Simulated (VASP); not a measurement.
# Fe (P6_3/mmc) in VASP: further runs, part 2 of 2

VASP 6.6.1. Earlier steps stand in the parts before.

## (3) Single point, LDA, collinear spin, ferromagnetic start (10.31 Å³/atom)

This run uses another cell than the first one, of 10.31 Å³/atom.

INCAR

```
PREC = Accurate
ENCUT = 520
EDIFF = 1E-6
ISMEAR = -1
SIGMA = 0.05
LREAL = F
LASPH = T
NELM = 150
ALGO = Normal
ISIF = 2
LWAVE = F
LCHARG = F
ISPIN = 2
MAGMOM = 2.5 2.5
LORBIT = 11
LMAXMIX = 4
GGA = CA
NBANDS = 19
```

KPOINTS

```
Automatic mesh
0
Gamma
  17 17 9
```

POSCAR

```
Fe
1.0
    2.4709716455      0.0000000000      0.0000000000
   -1.2354858228      2.1399242170      0.0000000000
    0.0000000000      0.0000000000      3.9003059921
Fe
2
Direct
    0.3333333333      0.6666666667      0.2500000000
    0.6666666667      0.3333333333      0.7500000000
```

Potentials or basis: VASP PAW LDA potentials, release 64 (Fe).

Started as:

```bash
> cat potpaw_LDA.64/Fe/POTCAR > POTCAR
> mpirun -np 1 vasp_std > vasp.out
```

OUTCAR:

```text
PREC = Accurate
   ENCUT = 520
   EDIFF = 1E-6
   ISMEAR = -1
   LREAL = F
   LASPH = T
   NELM = 150
   ISIF = 2
   ISPIN = 2
   LORBIT = 11
   GGA = CA

 ion  position               nearest neighbor table
   1  0.333  0.667  0.250-   2 2.42   2 2.42   2 2.42   2 2.42   2 2.42   2 2.42
   2  0.667  0.333  0.750-   1 2.42   1 2.42   1 2.42   1 2.42   1 2.42   1 2.42

  LATTYP: Found a hexagonal cell.
 ALAT       =     2.4709716455
 C/A-ratio  =     1.5784503231

  Lattice vectors:

 A1 = (   2.4709716455,   0.0000000000,   0.0000000000)
 A2 = (  -1.2354858228,   2.1399242170,   0.0000000000)
 A3 = (   0.0000000000,   0.0000000000,   3.9003059921)

Analysis of symmetry for initial positions (statically):
=====================================================================
 Subroutine PRICEL returns:
 Original cell was already a primitive cell.

 Routine SETGRP: Setting up the symmetry group for a
 hexagonal supercell.

 Subroutine GETGRP returns: Found 24 space group operations
 (whereof 12 operations were pure point group operations)
 out of a pool of 24 trial point group operations.

The static configuration has the point symmetry D_3d.
 The point group associated with its full space group is D_6h.

Analysis of symmetry for dynamics (positions and initial velocities):
=====================================================================
 Subroutine PRICEL returns:
 Original cell was already a primitive cell.

 Routine SETGRP: Setting up the symmetry group for a
 hexagonal supercell.

 Subroutine GETGRP returns: Found 24 space group operations
 (whereof 12 operations were pure point group operations)
 out of a pool of 24 trial point group operations.

The dynamic configuration has the point symmetry D_3d.
 The point group associated with its full space group is D_6h.

Analysis of structural, dynamic, and magnetic symmetry:
=====================================================================
 Subroutine PRICEL returns:
 Original cell was already a primitive cell.

 Routine SETGRP: Setting up the symmetry group for a
 hexagonal supercell.

 Subroutine GETGRP returns: Found 24 space group operations
 (whereof 12 operations were pure point group operations)
 out of a pool of 24 trial point group operations.

The overall configuration has the point symmetry D_3d.
 The point group associated with its full space group is D_6h.

 Subroutine INISYM returns: Found 24 space group operations
 (whereof 12 operations are pure point group operations),
 and found     1 'primitive' translations

----------------------------------------------------------------------------------------

                                     Primitive cell

  volume of cell :      20.6236

  direct lattice vectors                    reciprocal lattice vectors
     2.470971646  0.000000000  0.000000000     0.404699100  0.233653134  0.000000000
    -1.235485823  2.139924217  0.000000000     0.000000000  0.467306268  0.000000000
     0.000000000  0.000000000  3.900305992     0.000000000  0.000000000  0.256390140

  length of vectors
     2.470971646  2.470971645  3.900305992     0.467306268  0.467306268  0.256390140

[... 71 lines left out ...]
   PREC   = accura    normal or accurate (medium, high low for compatibility)
   ISTART =      0    job   : 0-new  1-cont  2-samecut
   ICHARG =      2    charge: 1-file 2-atom 10-const
   ISPIN  =      2    spin polarized calculation?
   LNONCOLLINEAR =      F non collinear calculations
   LSORBIT =      F    spin-orbit coupling
   LASPH  =      T    aspherical Exc in radial PAW
   ENCUT  =  520.0 eV  38.22 Ry    6.18 a.u.   4.59  4.59  7.25*2*pi/ulx,y,z
   NELM   =    150;   NELMIN=  2; NELMDL= -5     # of ELM steps
   EDIFF  = 0.1E-05   stopping-criterion for ELM
   LREAL  =      F    real-space projection
   EDIFFG = 0.1E-04   stopping-criterion for IOM
   NSW    =      0    number of steps for IOM
   IBRION =     -1    ionic relax: 0-MD 1-quasi-New 2-CG
   NFREE  =      0    steps in history (QN), initial steepest desc. (CG)
   ISIF   =      2    stress and relaxation
   ISYM   =      2    0-nonsym 1-usesym 2-fastsym
   POTIM  = 0.5000    time-step for ionic-motion
   TEBEG  =    0.0;   TEEND  =   0.0 temperature during run
   PSTRESS=    0.0 pullay stress
   NELECT =      16.0000    total number of electrons
   NUPDOWN=      -1.0000    fix difference up-down
   EMIN   =  10.00;   EMAX   =-10.00  energy-range for DOS
   EFERMI =   0.00;   METHOD = LEGACY
   ISMEAR =    -1;   SIGMA  =   0.05  broadening in eV -4-tet -1-fermi 0-gaus
   EFERMI_NEDOS =   21; number of points for ismear=-14 and -15
   IALGO  =     38    algorithm
   IMIX   =      4    mixing-type and parameters
     AMIX     =   0.40;   BMIX     =  1.00
     AMIX_MAG =   1.60;   BMIX_MAG =  1.00
  volume/ion in A,a.u.               =      10.31        69.59
  Fermi-wavevector in a.u.,A,eV,Ry     =   1.504273  2.842663 30.787754  2.262836
  Thomas-Fermi vector in A             =   2.615274
   LORBIT       =     11    0 simple, 1 ext, 2 COOP (PROOUT), +10 PAW based schemes
   GGA     = CA    functional components
   LHFCALC =     F    Hartree Fock is set to
   AEXX    =    0.0000 exact exchange contribution
   IVDW    =     0    specifies the selected vdW correction
   LEPSILON=     F    determine dielectric tensor
   LRPA    =     F    only Hartree local field effects (RPA)
 spin polarized calculation
  energy-cutoff  :      520.00
  volume of cell :       20.62
 maximum number of plane-waves:       573
   NGX =  9   NGY =  9   NGZ = 15

 number of electron      16.0000001 magnetization      -0.0065224

 number of electron      16.0000001 magnetization       0.0021863

 Free energy of the ion-electron system (eV)
  ---------------------------------------------------
  ext. energy  EPLUGINS =         0.00000000
  ---------------------------------------------------
  free energy    TOTEN  =       -18.71448335 eV

  energy without entropy =      -18.69201513  energy(sigma->0) =      -18.70324924

 E-fermi :   6.6197     XC(G=0): -14.0049

 val. band max:        6.6180238656   @ k =   0.4706   0.0000   0.2222
 cond. band min:       6.6228244313   @ k =   0.4706   0.0588   0.3333
 fundamental gap:      0.0048005657
 Fermi energy:         6.6196688027

 spin component 1

 k-point     1 :       0.0000    0.0000    0.0000
  band No.  band energies     occupation
      1      -2.1742      1.00000
      2       1.7501      1.00000
      3       4.9817      1.00000
      4       4.9817      1.00000
      5       5.1141      1.00000
      6       5.4422      1.00000
[... 517 lines left out ...]
     18      29.6081      0.00000
     19      30.4725      0.00000

 [... further k-points ...]

 spin component 2

 k-point     1 :       0.0000    0.0000    0.0000
  band No.  band energies     occupation
      1      -2.1741      1.00000
      2       1.7506      1.00000
      3       4.9824      1.00000
      4       4.9824      1.00000
      5       5.1149      1.00000
      6       5.4430      1.00000
[... 517 lines left out ...]
     18      29.6084      0.00000
     19      30.4728      0.00000

 [... further k-points ...]

------------------------ aborting loop because EDIFF is reached ----------------------------------------

  FORCE on cell =-STRESS in cart. coord.  units (eV):
  Direction    XX          YY          ZZ          XY          YZ          ZX
  --------------------------------------------------------------------------------------
  -------------------------------------------------------------------------------------
  Total       -2.8958799     -2.8958799     -2.9864957      0.0000000      0.0000000      0.0000000
  in kB     -224.9708720   -224.9708720   -232.0104984      0.0000000      0.0000000      0.0000000
  external PRESSURE =    -227.3174141 kB  Pullay stress =       0.0000000 kB

 VOLUME and BASIS-vectors are now :
 -----------------------------------------------------------------------------
  energy-cutoff  :      520.00
  volume of cell :       20.62
      direct lattice vectors                 reciprocal lattice vectors
     2.470971646  0.000000000  0.000000000     0.404699100  0.233653134  0.000000000
    -1.235485823  2.139924217  0.000000000     0.000000000  0.467306268  0.000000000
     0.000000000  0.000000000  3.900305992     0.000000000  0.000000000  0.256390140

 POSITION                                       TOTAL-FORCE (eV/Angst)
 -----------------------------------------------------------------------------------
     -0.00000      1.42662      0.97508        -0.000000     -0.000000      0.000000
      1.23549      0.71331      2.92523         0.000000      0.000000      0.000000
 -----------------------------------------------------------------------------------
    total drift:                                0.000000     -0.000000     -0.000000

  FREE ENERGIE OF THE ION-ELECTRON SYSTEM (eV)
  ---------------------------------------------------
  free  energy   TOTEN  =       -18.7144833475 eV

  energy  without entropy=      -18.6920151257  energy(sigma->0) =      -18.70324924

 total charge

# of ion       s       p       d       tot
------------------------------------------
    1        0.530   0.620   6.339   7.489
    2        0.530   0.620   6.339   7.489
--------------------------------------------------
tot          1.060   1.239  12.678  14.977

 magnetization (x)

# of ion       s       p       d       tot
------------------------------------------
    1       -0.000  -0.000   0.001   0.000
    2       -0.000  -0.000   0.001   0.000
--------------------------------------------------
tot         -0.000  -0.000   0.001   0.001
```

OSZICAR:

```text
N       E                     dE             d eps       ncg     rms          rms(c)
DAV:   1     0.765300339588E+02    0.76530E+02   -0.70582E+03 13348   0.113E+03
DAV:   2    -0.170362453343E+02   -0.93566E+02   -0.82842E+02 12621   0.208E+02
DAV:   3    -0.207164427528E+02   -0.36802E+01   -0.34991E+01 13906   0.531E+01
DAV:   4    -0.207474190416E+02   -0.30976E-01   -0.30950E-01 14043   0.465E+00
DAV:   5    -0.207477852386E+02   -0.36620E-03   -0.36619E-03 14237   0.467E-01    0.202E+01
DAV:   6    -0.188338572865E+02    0.19139E+01   -0.74213E+00 13620   0.622E+01    0.340E+00
DAV:   7    -0.187221566236E+02    0.11170E+00   -0.71521E-01 14429   0.164E+01    0.314E+00
DAV:   8    -0.187181079463E+02    0.40487E-02   -0.70151E-03 16001   0.131E+00    0.135E+00
DAV:   9    -0.187158866815E+02    0.22213E-02   -0.36748E-03 16819   0.106E+00    0.792E-01
DAV:  10    -0.187144782533E+02    0.14084E-02   -0.23216E-03 17455   0.852E-01    0.105E-01
DAV:  11    -0.187144932617E+02   -0.15008E-04   -0.55248E-05 16594   0.946E-02    0.624E-02
DAV:  12    -0.187144831570E+02    0.10105E-04   -0.65188E-06 16508   0.476E-02    0.245E-02
DAV:  13    -0.187144833475E+02   -0.19044E-06   -0.12063E-06  9850   0.247E-02
   1 F= -.18714483E+02 E0= -.18703249E+02  d E =-.224682E-01  mag=     0.0010
```

Run time: 51 s. Hardware: 1 thread of Intel Xeon 6975P-C (Granite Rapids), shared host; peak memory 0.19 GiB.

Results:

| Item | Value |
| --- | --- |
| Free energy | -18.7145 eV |
| Pressure | -22.7 GPa |
| Band gap on the k mesh | zero (filled and empty bands overlap) |
| Net moment | 0.00 μB per cell |
| Valence electrons inside the program's atomic spheres | Fe 7.49 |

Levels at points of the mesh, in eV from the Fermi level:
Spin up:
```tsv
k point	band 6	band 7	band 8	band 9	band 10	band 11
(0.00, 0.00, 0.00)	-1.18	-1.18	-0.84	-0.84	0.63	0.71
```
Spin down:
```csv
k point,band 5,band 6,band 7,band 8,band 9,band 10,band 11,band 12
"(0.00, 0.00, 0.00)",-1.50,-1.18,-1.18,-0.84,-0.84,0.63,0.71,0.71
```

Caveat: the cell stands under tension.

## (4) Single point, LDA, non-collinear spin, typed start, spin-orbit coupling

This run uses another cell than the first one, of 9.55 Å³/atom.

INCAR

```
SYSTEM = Fe
PREC     = Accurate       ! precision mode
ENCUT    = 520            ! plane-wave cutoff, eV
EDIFF    = 1E-7           ! SCF threshold, eV
ISMEAR   = -1             ! smearing method
SIGMA    = 0.05           ! smearing width, eV
LREAL    = .False.        ! projectors in reciprocal space
LASPH    = .True.         ! aspherical terms in the spheres
NELM     = 150            ! most SCF steps
ALGO     = Normal         ! electronic algorithm
ISIF     = 2              ! what is computed and relaxed
LWAVE    = .False.        ! write WAVECAR
LCHARG   = .False.        ! write CHGCAR
MAGMOM   = 0 0 2.5 0 0 2.5 ! initial moments
LORBIT   = 11             ! projections on sites
LSORBIT  = .True.         ! spin-orbit coupling
GGA_COMPAT= .False.      
LORBMOM  = .True.       
LMAXMIX  = 4              ! l up to which the mixer works
GGA      = CA             ! functional
NBANDS   = 28             ! bands
```

KPOINTS

```
Automatic mesh
0
Gamma
  15 15 8
  0 0 0
```

POSCAR

```
Fe
1.0
    2.4083883074      0.0000000000      0.0000000000
   -1.2041941537      2.0857254563      0.0000000000
    0.0000000000      0.0000000000      3.8015213018
Fe
2
Direct
    0.3333333333      0.6666666667      0.2500000000
    0.6666666667      0.3333333333      0.7500000000
```

Started as:

```bash
> cat potpaw_LDA.64/Fe/POTCAR > POTCAR
> mpirun -np 1 vasp_ncl > vasp.out
```

Run time: 92 s. Hardware: 1 thread of Intel Xeon 6975P-C (Granite Rapids), shared host; peak memory 0.26 GiB.

It converged, with:

| Property | Result |
| --- | --- |
| Free energy | -18.8472 eV |
| Pressure | -0.3 GPa |
| Net moment | 0.00 μB per cell |
| Valence electrons inside the program's atomic spheres | Fe 7.69 |

Stress tensor (GPa, compression positive):
```
-0.57  0.00  0.00
 0.00 -0.57  0.00
 0.00  0.00  0.21
```

Moments on the atoms (μB; x, y, z):
```
Fe  0.00 0.00 0.00
Fe  0.00 0.00 0.00
```

## (5) Single point, LDA

This run uses another cell than the first one, of 9.56 Å³/atom.

INCAR

```
SYSTEM = Fe
PREC = Accurate
ENCUT = 520
EDIFF = 1E-6
ISMEAR = -1
SIGMA = 0.1
LREAL = .FALSE.
LASPH = .TRUE.
NELM = 80
ALGO = Normal
ISIF = 2
LWAVE = .FALSE.
LCHARG = .FALSE.
NBANDS = 15
```

KPOINTS

```
regular mesh
0
G
  14 14 8
  0 0 0
```

POSCAR

```
Fe
1.0
    2.4081101376      0.0000000000      0.0000000000
   -1.2040550688      2.0854845543      0.0000000000
    0.0000000000      0.0000000000      3.8057326330
Fe
2
Direct
    0.3333333333      0.6666666667      0.2500000000
    0.6666666667      0.3333333333      0.7500000000
```

Started as:

```bash
> cat potpaw_LDA.64/Fe/POTCAR > POTCAR
> mpirun -np 1 vasp_std > vasp.out
```

Run time: 28 s. Hardware: 1 thread of Intel Xeon 8259CL, shared host; peak memory 0.14 GiB.

The run converged. Its results:

```
Free energy            : -18.8618 eV
Pressure               : -0.3 GPa
Band gap on the k mesh : zero (bands 8 and 9 overlap by 2.04 eV)
```

Stress tensor (GPa, compression positive):
```
-0.20  0.00  0.00
 0.00 -0.20  0.00
 0.00  0.00 -0.46
```

Levels at points of the mesh, in eV from the Fermi level:
| k point | band 5 | band 6 | band 7 | band 8 | band 9 | band 10 | band 11 | band 12 |
| --- | --- | --- | --- | --- | --- | --- | --- | --- |
| (0.00, 0.00, 0.00) | -1.69 | -1.31 | -1.31 | -0.93 | -0.93 | 0.65 | 0.79 | 0.79 |
| (0.50, 0.00, 0.00) | -2.14 | -1.66 | -1.17 | 0.91 | 1.16 | 1.20 | 2.94 | 5.24 |
| (0.00, 0.00, 0.50) | -1.96 | -1.96 | -1.96 | -1.96 | 0.36 | 0.36 | 0.36 | 0.36 |
| (0.50, 0.00, 0.50) | -0.71 | -0.71 | 0.14 | 0.14 | 1.06 | 1.06 | 2.70 | 2.70 |

Caveat: the run has no spin polarisation. Spin polarisation is off, so any magnetic state and its effect on volume and gap are missing.
